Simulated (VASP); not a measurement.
# BN (P6_3/mmc) in VASP: further runs

BN is run at these levels: r2SCAN; tasks: single point.

Everything below comes from runs of VASP 6.6.1. Logs are shortened: lines on timing, memory, paths and dates and some standing lists are left out, and cuts for length are marked.

## Step 1: The cell of the first run

Symmetry: P6_3/mmc, No. 194, hexagonal system. The conventional cell has a = 2.351 Å, b = 2.351 Å, c = 6.877 Å, α = 90.00°, β = 90.00°, γ = 120.00°. Within 1.8 Å of B (site symmetry -6m2) lie 3 N at 1.36 Å. N (site symmetry -6m2) has 3 B at 1.36 Å within 1.8 Å.

## Step 2: Single point, r2SCAN (biaxial strain in the a-b plane: -6.0 %, then relaxed in part)

POSCAR reads:

```
BN
1.0
    2.3508708835      0.0000000000      0.0000000000
   -1.1754354418      2.0359139061      0.0000000000
    0.0000000000      0.0000000000      6.8768339323
B N
2 2
Direct
    0.3333333333      0.6666666667      0.2500000000
    0.6666666667      0.3333333333      0.7500000000
    0.3333333333      0.6666666667      0.7500000000
    0.6666666667      0.3333333333      0.2500000000
```

INCAR.step1 reads:

```
PREC     = Accurate       # precision mode
ENCUT    = 520            # plane-wave cutoff, eV
ISMEAR   = 0              # smearing method
SIGMA    = 0.02           # smearing width, eV
LREAL    = False          # projectors in reciprocal space
LASPH    = True           # aspherical terms in the spheres
NELM     = 100            # most SCF steps
NBANDS   = 16             # bands
GGA      = PE             # functional
ALGO     = Normal         # electronic algorithm
EDIFF    = 1E-4           # SCF threshold, eV
LWAVE    = True           # write WAVECAR
LCHARG   = False          # write CHGCAR
```

INCAR.step2 reads:

```
PREC     = Accurate       # precision mode
ENCUT    = 520            # plane-wave cutoff, eV
EDIFF    = 1E-7           # SCF threshold, eV
ISMEAR   = 0              # smearing method
SIGMA    = 0.02           # smearing width, eV
LREAL    = False          # projectors in reciprocal space
LASPH    = True           # aspherical terms in the spheres
NELM     = 100            # most SCF steps
ALGO     = Normal         # electronic algorithm
ISIF     = 2              # what is computed and relaxed
LWAVE    = False          # write WAVECAR
LCHARG   = False          # write CHGCAR
METAGGA  = R2SCAN         # meta-GGA
LMIXTAU  = True         
NBANDS   = 16             # bands
ISTART   = 1
```

KPOINTS reads:

```
Automatic mesh
0
Gamma
  12 12 4
```

Potentials or basis: VASP PAW PBE potentials, release 64 (B, N).

On the command line:

```sh
cat potpaw_PBE.64/B/POTCAR potpaw_PBE.64/N/POTCAR > POTCAR
cp INCAR.step1 INCAR
mpirun -np 1 vasp_std > vasp.out
cp INCAR.step2 INCAR
mpirun -np 1 vasp_std > vasp.out
```

OUTCAR:

```text
PREC = Accurate
   ENCUT = 520
   EDIFF = 1E-7
   ISMEAR = 0
   LREAL = False
   LASPH = True
   NELM = 100
   ISIF = 2
   METAGGA = R2SCAN
   ISTART = 1

 ion  position               nearest neighbor table
   1  0.333  0.667  0.250-   4 1.36   4 1.36   4 1.36
   2  0.667  0.333  0.750-   3 1.36   3 1.36   3 1.36
   3  0.333  0.667  0.750-   2 1.36   2 1.36   2 1.36
   4  0.667  0.333  0.250-   1 1.36   1 1.36   1 1.36

  LATTYP: Found a hexagonal cell.
 ALAT       =     2.3508708835
 C/A-ratio  =     2.9252282550

  Lattice vectors:

 A1 = (   2.3508708835,   0.0000000000,   0.0000000000)
 A2 = (  -1.1754354418,   2.0359139061,   0.0000000000)
 A3 = (   0.0000000000,   0.0000000000,   6.8768339323)

Analysis of symmetry for initial positions (statically):
=====================================================================
 Subroutine PRICEL returns:
 Original cell was already a primitive cell.

 Routine SETGRP: Setting up the symmetry group for a
 hexagonal supercell.

 Subroutine GETGRP returns: Found 24 space group operations
 (whereof 12 operations were pure point group operations)
 out of a pool of 24 trial point group operations.

The static configuration has the point symmetry D_3d.
 The point group associated with its full space group is D_6h.

Analysis of symmetry for dynamics (positions and initial velocities):
=====================================================================
 Subroutine PRICEL returns:
 Original cell was already a primitive cell.

 Routine SETGRP: Setting up the symmetry group for a
 hexagonal supercell.

 Subroutine GETGRP returns: Found 24 space group operations
 (whereof 12 operations were pure point group operations)
 out of a pool of 24 trial point group operations.

The dynamic configuration has the point symmetry D_3d.
 The point group associated with its full space group is D_6h.

 Subroutine INISYM returns: Found 24 space group operations
 (whereof 12 operations are pure point group operations),
 and found     1 'primitive' translations

----------------------------------------------------------------------------------------

                                     Primitive cell

  volume of cell :      32.9137

  direct lattice vectors                    reciprocal lattice vectors
     2.350870883  0.000000000  0.000000000     0.425374276  0.245589953  0.000000000
    -1.175435442  2.035913906  0.000000000     0.000000000  0.491179905  0.000000000
     0.000000000  0.000000000  6.876833932     0.000000000  0.000000000  0.145415755

  length of vectors
     2.350870883  2.350870884  6.876833932     0.491179905  0.491179905  0.145415755

  position of ions in fractional coordinates (direct lattice)
     0.333333333  0.666666667  0.250000000
     0.666666667  0.333333333  0.750000000
     0.333333333  0.666666667  0.750000000
     0.666666667  0.333333333  0.250000000

  ion indices of the primitive-cell ions
   primitive index   ion index
                 1           1
                 2           2
                 3           3
                 4           4

----------------------------------------------------------------------------------------

 KPOINTS: Automatic mesh

Automatic generation of k-mesh.
 Grid dimensions read from file:
 generate k-points for:   12   12    4

 Generating k-lattice:

  Cartesian coordinates                     Fractional coordinates (reciprocal lattice)
     0.035447856  0.020465829  0.000000000     0.083333333  0.000000000  0.000000000
     0.000000000  0.040931659  0.000000000     0.000000000  0.083333333  0.000000000
     0.000000000  0.000000000  0.036353939     0.000000000  0.000000000  0.250000000

  Length of vectors
     0.040931659  0.040931659  0.036353939

  Shift w.r.t. Gamma in fractional coordinates (k-lattice)
     0.000000000  0.000000000  0.000000000

 Subroutine IBZKPT returns following result:
 ===========================================

 Found     57 irreducible k-points:

 Following reciprocal coordinates:
            Coordinates               Weight
  0.000000  0.000000  0.000000      1.000000
  0.083333 -0.000000  0.000000      6.000000
  0.166667 -0.000000  0.000000      6.000000
  0.250000 -0.000000  0.000000      6.000000
  0.333333 -0.000000  0.000000      6.000000
  0.416667 -0.000000  0.000000      6.000000
[... 16 lines left out ...]
  0.250000 -0.000000  0.250000     12.000000
  0.333333 -0.000000  0.250000     12.000000
 [... further k-points ...]
   k-points           NKPTS =     57   k-points in BZ     NKDIM =     57   number of bands    NBANDS=     16
   number of dos      NEDOS =    301   number of ions     NIONS =      4
   total plane-waves  NPLWV =  17496
   dimension x,y,z NGX =    18 NGY =   18 NGZ =   54
   dimension x,y,z NGXF=    36 NGYF=   36 NGZF=  108
   ions per type =               2   2
   NGX,Y,Z   is equivalent  to a cutoff of  12.73, 12.73, 13.05 a.u.
   NGXF,Y,Z  is equivalent  to a cutoff of  25.46, 25.46, 26.11 a.u.
 SYSTEM =  unknown system
   PREC   = accura    normal or accurate (medium, high low for compatibility)
   ISTART =      1    job   : 0-new  1-cont  2-samecut
   ICHARG =      0    charge: 1-file 2-atom 10-const
   ISPIN  =      1    spin polarized calculation?
   LNONCOLLINEAR =      F non collinear calculations
   LSORBIT =      F    spin-orbit coupling
   LASPH  =      T    aspherical Exc in radial PAW
   ENCUT  =  520.0 eV  38.22 Ry    6.18 a.u.   4.37  4.37 12.79*2*pi/ulx,y,z
   NELM   =    100;   NELMIN=  2; NELMDL=  0     # of ELM steps
   EDIFF  = 0.1E-06   stopping-criterion for ELM
   LREAL  =      F    real-space projection
   EDIFFG = 0.1E-05   stopping-criterion for IOM
   NSW    =      0    number of steps for IOM
   IBRION =     -1    ionic relax: 0-MD 1-quasi-New 2-CG
   NFREE  =      0    steps in history (QN), initial steepest desc. (CG)
   ISIF   =      2    stress and relaxation
   ISYM   =      2    0-nonsym 1-usesym 2-fastsym
   POTIM  = 0.5000    time-step for ionic-motion
   TEBEG  =    0.0;   TEEND  =   0.0 temperature during run
   PSTRESS=    0.0 pullay stress
   NELECT =      16.0000    total number of electrons
   NUPDOWN=      -1.0000    fix difference up-down
   EMIN   =  10.00;   EMAX   =-10.00  energy-range for DOS
   EFERMI =   0.00;   METHOD = LEGACY
   ISMEAR =     0;   SIGMA  =   0.02  broadening in eV -4-tet -1-fermi 0-gaus
   EFERMI_NEDOS =   21; number of points for ismear=-14 and -15
   IALGO  =     38    algorithm
   IMIX   =      4    mixing-type and parameters
     AMIX     =   0.40;   BMIX     =  1.00
     AMIX_MAG =   1.60;   BMIX_MAG =  1.00
  volume/ion in A,a.u.               =       8.23        55.53
  Fermi-wavevector in a.u.,A,eV,Ry     =   1.287229  2.432511 22.544300  1.656959
  Thomas-Fermi vector in A             =   2.419256
   LORBIT       =      0    0 simple, 1 ext, 2 COOP (PROOUT), +10 PAW based schemes
   METAGGA = R2SCAN    functional components
   LHFCALC =     F    Hartree Fock is set to
   AEXX    =    0.0000 exact exchange contribution
   IVDW    =     0    specifies the selected vdW correction
   LEPSILON=     F    determine dielectric tensor
   LRPA    =     F    only Hartree local field effects (RPA)
 non-spin polarized calculation
 Gauss-broadening in eV      SIGMA  =   0.02
  energy-cutoff  :      520.00
  volume of cell :       32.91
 maximum number of plane-waves:       914
 NGX is ok and might be reduce to    18

 number of electron      15.9999999 magnetization

 Free energy of the ion-electron system (eV)
  ---------------------------------------------------
  ext. energy  EPLUGINS =         0.00000000
  ---------------------------------------------------
  free energy    TOTEN  =       -37.51810151 eV

  energy without entropy =      -37.51810151  energy(sigma->0) =      -37.51810151

 E-fermi :   2.6844     XC(G=0): -10.9140

 val. band max:        2.5735428477   @ k =   0.3333   0.3333   0.5000
 cond. band min:       7.7555836932   @ k =   0.0000   0.0000   0.0000
 fundamental gap:      5.1820408455
 Fermi energy:         2.6844223106

 k-point     1 :       0.0000    0.0000    0.0000
  band No.  band energies     occupation
      1     -17.4045      2.00000
      2     -17.1995      2.00000
      3      -4.6962      2.00000
      4      -2.9838      2.00000
      5       1.4728      2.00000
      6       1.4728      2.00000
[... 8 lines left out ...]
     15      18.1247      0.00000
     16      19.2732      0.00000

 k-point     2 :       0.0833   -0.0000    0.0000
  band No.  band energies     occupation
      1     -17.2437      2.00000
      2     -17.0420      2.00000
      3      -4.4716      2.00000
      4      -2.7738      2.00000
      5       0.8340      2.00000
      6       0.8478      2.00000
[... 8 lines left out ...]
     15      18.4659      0.00000
     16      18.6084      0.00000

 k-point     3 :       0.1667   -0.0000    0.0000
  band No.  band energies     occupation
      1     -16.7689      2.00000
      2     -16.5774      2.00000
      3      -3.8058      2.00000
      4      -2.1547      2.00000
      5      -0.8039      2.00000
      6      -0.7872      2.00000
[... 8 lines left out ...]
     15      19.4267      0.00000
     16      19.4475      0.00000

 k-point     4 :       0.2500   -0.0000    0.0000
  band No.  band energies     occupation
      1     -16.0078      2.00000
      2     -15.8342      2.00000
      3      -2.9097      2.00000
      4      -2.8790      2.00000
      5      -2.7276      2.00000
      6      -1.1669      2.00000
[... 8 lines left out ...]
     15      20.6967      0.00000
     16      22.2314      0.00000
[... 324 lines left out ...]
 k-point    22 :       0.1667   -0.0000    0.2500
  band No.  band energies     occupation
      1     -16.7417      2.00000
      2     -16.6064      2.00000
      3      -3.5994      2.00000
      4      -2.4439      2.00000
      5      -0.7987      2.00000
      6      -0.7845      2.00000
[... 8 lines left out ...]
     15      19.3593      0.00000
     16      19.4147      0.00000

 k-point    23 :       0.2500   -0.0000    0.2500
  band No.  band energies     occupation
      1     -15.9831      2.00000
      2     -15.8604      2.00000
      3      -2.9214      2.00000
      4      -2.8888      2.00000
      5      -2.5120      2.00000
      6      -1.4275      2.00000
[... 8 lines left out ...]
     15      22.2421      0.00000
     16      22.3052      0.00000

 k-point    24 :       0.3333   -0.0000    0.2500
  band No.  band energies     occupation
      1     -15.0118      2.00000
      2     -14.9090      2.00000
      3      -5.0302      2.00000
      4      -4.9977      2.00000
      5      -1.3369      2.00000
      6      -1.3136      2.00000
[... 8 lines left out ...]
     15      22.1906      0.00000
     16      23.8225      0.00000

 [... further k-points ...]

------------------------ aborting loop because EDIFF is reached ----------------------------------------

  FORCE on cell =-STRESS in cart. coord.  units (eV):
  Direction    XX          YY          ZZ          XY          YZ          ZX
  --------------------------------------------------------------------------------------
  -------------------------------------------------------------------------------------
  Total       17.9426296     17.9426296     -0.0843612     -0.0000000     -0.0000000      0.0000000
  in kB      873.4136033    873.4136033     -4.1065462     -0.0000000     -0.0000000      0.0000000
  external PRESSURE =     580.9068868 kB  Pullay stress =       0.0000000 kB

 VOLUME and BASIS-vectors are now :
 -----------------------------------------------------------------------------
  energy-cutoff  :      520.00
  volume of cell :       32.91
      direct lattice vectors                 reciprocal lattice vectors
     2.350870883  0.000000000  0.000000000     0.425374276  0.245589953  0.000000000
    -1.175435442  2.035913906  0.000000000     0.000000000  0.491179905  0.000000000
     0.000000000  0.000000000  6.876833932     0.000000000  0.000000000  0.145415755

 POSITION                                       TOTAL-FORCE (eV/Angst)
 -----------------------------------------------------------------------------------
     -0.00000      1.35728      1.71921        -0.000000      0.000000      0.000000
      1.17544      0.67864      5.15763         0.000000      0.000000      0.000000
     -0.00000      1.35728      5.15763        -0.000000      0.000000      0.000000
      1.17544      0.67864      1.71921         0.000000     -0.000000      0.000000
 -----------------------------------------------------------------------------------
    total drift:                               -0.000000      0.000000      0.000000

  FREE ENERGIE OF THE ION-ELECTRON SYSTEM (eV)
  ---------------------------------------------------
  free  energy   TOTEN  =       -37.5181015144 eV

  energy  without entropy=      -37.5181015144  energy(sigma->0) =      -37.51810151
```

Wall time 56 s (1 thread of Intel Xeon 6975P-C (Granite Rapids), shared host); peak memory 0.16 GiB.

Results:

| Quantity | Value |
| --- | --- |
| Free energy | -37.5181 eV |
| Pressure | 58.1 GPa |
| Band gap on the k mesh | 5.18 eV (least direct gap 5.88 eV) |

Stress tensor (GPa, compression positive):
```
87.34  0.00  0.00
 0.00 87.34  0.00
 0.00  0.00 -0.41
```

Levels at points of the mesh, in eV from the valence-band top:
```csv
k point,band 5,band 6,band 7,band 8,band 9,band 10,band 11,band 12
"(0.00, 0.00, 0.00)",-1.10,-1.10,-1.08,-1.08,5.18,10.79,13.99,13.99
"(0.50, 0.00, 0.00)",-4.60,-4.56,-1.51,-0.74,5.24,6.56,11.86,12.92
"(0.00, 0.00, 0.50)",-1.09,-1.09,-1.09,-1.09,7.58,7.58,14.03,14.03
"(0.50, 0.00, 0.50)",-4.58,-4.58,-1.12,-1.12,5.72,5.72,12.66,12.66
```

Caveat: the cell differs from its parent crystal (biaxial strain in the a-b plane: -6.0 %, then relaxed in part); the stress differs along the axes, from -0 to 87 GPa; the PAW data sets were made with another functional, which shifts forces and pressure a little.

## Step 3: Single point, r2SCAN

POSCAR is that of step 2.

INCAR.step1 reads:

```
SYSTEM = BN
PREC     = Accurate       ! precision mode
ENCUT    = 520            ! plane-wave cutoff, eV
ISMEAR   = 0              ! smearing method
SIGMA    = 0.02           ! smearing width, eV
LREAL    = .False.        ! projectors in reciprocal space
LASPH    = .True.         ! aspherical terms in the spheres
NELM     = 60             ! most SCF steps
NBANDS   = 16             ! bands
GGA      = PE             ! functional
ALGO     = Normal         ! electronic algorithm
EDIFF    = 1E-4           ! SCF threshold, eV
LWAVE    = .True.         ! write WAVECAR
LCHARG   = .False.        ! write CHGCAR
```

INCAR.step2 reads:

```
SYSTEM = BN
PREC     = Accurate       ! precision mode
ENCUT    = 520            ! plane-wave cutoff, eV
EDIFF    = 1E-6           ! SCF threshold, eV
ISMEAR   = 0              ! smearing method
SIGMA    = 0.02           ! smearing width, eV
LREAL    = .False.        ! projectors in reciprocal space
LASPH    = .True.         ! aspherical terms in the spheres
NELM     = 60             ! most SCF steps
ALGO     = Normal         ! electronic algorithm
ISIF     = 2              ! what is computed and relaxed
LWAVE    = .False.        ! write WAVECAR
LCHARG   = .False.        ! write CHGCAR
METAGGA  = R2SCAN         ! meta-GGA
LMIXTAU  = .True.       
NBANDS   = 16             ! bands
ISTART   = 1
```

KPOINTS reads:

```
Automatic mesh
0
Gamma
  12 12 4
  0 0 0
```

Potentials or basis: VASP PAW PBE potentials, release 64 (B, N).

On the command line:

```sh
cat potpaw_PBE.64/B/POTCAR potpaw_PBE.64/N/POTCAR > POTCAR
cp INCAR.step1 INCAR
mpirun -np 1 vasp_std > vasp.out
cp INCAR.step2 INCAR
mpirun -np 1 vasp_std > vasp.out
```

Run time: 52 s. Hardware: 1 thread of Intel Xeon 6975P-C (Granite Rapids), shared host; peak memory 0.16 GiB.

Results (log left out):

```
Free energy            : -37.5181 eV
Pressure               : 58.1 GPa
Band gap on the k mesh : 5.18 eV (least direct gap 5.88 eV)
```

Stress tensor (GPa, compression positive):
```
87.34  0.00  0.00
 0.00 87.34  0.00
 0.00  0.00 -0.41
```

Levels at points of the mesh, in eV from the valence-band top:
```tsv
k point	band 4	band 5	band 6	band 7	band 8	band 9	band 10	band 11	band 12	band 13
(0.00, 0.00, 0.00)	-5.56	-1.10	-1.10	-1.08	-1.08	5.18	10.79	13.99	13.99	14.07
(0.50, 0.00, 0.00)	-10.04	-4.60	-4.56	-1.51	-0.74	5.24	6.56	11.86	12.92	13.77
(0.00, 0.00, 0.50)	-6.50	-1.09	-1.09	-1.09	-1.09	7.58	7.58	14.03	14.03	14.03
(0.50, 0.00, 0.50)	-10.05	-4.58	-4.58	-1.12	-1.12	5.72	5.72	12.66	12.66	15.10
```

Caveat: the stress differs along the axes, from -0 to 87 GPa; the PAW data sets were made with another functional, which shifts forces and pressure a little.

## Step 4: Single point, r2SCAN (biaxial strain in the a-b plane: -6.0 %)

Changes to POSCAR since step 3:

```diff
@@ -4,3 +4,3 @@
    -1.1754354418      2.0359139061      0.0000000000
-    0.0000000000      0.0000000000      6.8768339323
+    0.0000000000      0.0000000000      7.1217361555
 B N
```

INCAR.step1 is that of step 3.

Changes to INCAR.step2 since step 3:

```diff
@@ -12,5 +12,7 @@
 LWAVE    = .False.        ! write WAVECAR
-LCHARG   = .False.        ! write CHGCAR
+LCHARG   = .True.         ! write CHGCAR
 METAGGA  = R2SCAN         ! meta-GGA
 LMIXTAU  = .True.       
+LELF     = .True.         ! ELF
+LVHAR    = .True.       
 NBANDS   = 16             ! bands
```

KPOINTS reads:

```
regular mesh
0
Gamma
  12 12 4
  0 0 0
```

On the command line:

```sh
cat potpaw_PBE.64/B/POTCAR potpaw_PBE.64/N/POTCAR > POTCAR
cp INCAR.step1 INCAR
mpirun -np 1 vasp_std > vasp.out
cp INCAR.step2 INCAR
mpirun -np 1 vasp_std > vasp.out
```

It took 53 s on 1 thread of Intel Xeon 6975P-C (Granite Rapids), shared host; peak memory 0.16 GiB.

Results (log left out):

- Free energy: -37.5157 eV
- Pressure: 55.9 GPa
- Band gap on the k mesh: 4.96 eV (least direct gap 5.89 eV)

Stress tensor (GPa, compression positive):
```
84.36  0.00  0.00
 0.00 84.36  0.00
 0.00  0.00 -1.01
```

Levels at points of the mesh, in eV from the valence-band top:
```csv
k point,band 4,band 5,band 6,band 7,band 8,band 9,band 10,band 11,band 12,band 13
"(0.00, 0.00, 0.00)",-5.72,-1.10,-1.10,-1.09,-1.09,4.96,10.17,14.00,14.00,14.06
"(0.50, 0.00, 0.00)",-10.04,-4.60,-4.57,-1.43,-0.81,5.30,6.43,11.83,12.93,13.62
"(0.00, 0.00, 0.50)",-6.50,-1.10,-1.10,-1.10,-1.10,7.13,7.13,14.03,14.03,14.03
"(0.50, 0.00, 0.50)",-10.06,-4.59,-4.59,-1.12,-1.12,5.73,5.73,12.61,12.61,14.88
```

Caveat: the cell differs from its parent crystal (biaxial strain in the a-b plane: -6.0 %); the stress differs along the axes, from -1 to 84 GPa; the PAW data sets were made with another functional, which shifts forces and pressure a little.

(Continued in part 2 of 2.)
